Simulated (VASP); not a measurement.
Crystal: Cu.

```
Cu
1.0
     2.53076    0.00000    0.00000
    -1.26538    2.19171    0.00000
     0.00000    0.00000    8.26182
Cu
4
Cartesian
  0.0000 0.0000 0.0000
  0.0000 1.4611 2.0655
  0.0000 0.0000 4.1309
  1.2654 0.7306 6.1964
```

This isn't the form of Cu at room conditions, which is fcc.

Base run:

- Program: VASP 6.6.1
- Functional: LDA
- Potentials or basis: VASP PAW LDA potentials, release 64 (Cu)
- Cutoff: 600 eV
- k mesh: 12 × 12 × 4
- Occupations: fermi-dirac, width 0.1 eV
- Spin: no spin polarisation

Its results: band gap on the k mesh zero (bands 22 and 23 overlap by 5.29 eV); pressure -7.3 GPa.

Q: The run is repeated on the same cell with these changes: k mesh from 12 × 12 × 4 to 5 × 5 × 2. What comes out?

A: Band gap on the k mesh zero (bands 22 and 23 overlap by 3.83 eV); pressure -8.0 GPa.

Caveats: some runs use coarse meshes; the cell stands under tension (at least some runs).

Of two timed runs behind this (LDA single point; inputs of 4 atoms), the shorter needed 14 s of wall time and the longer 44 s, on one MPI rank of Intel Xeon 8481C. Launch command: `mpirun -np 1 vasp_std > vasp.out`. The hosts were shared with other jobs.
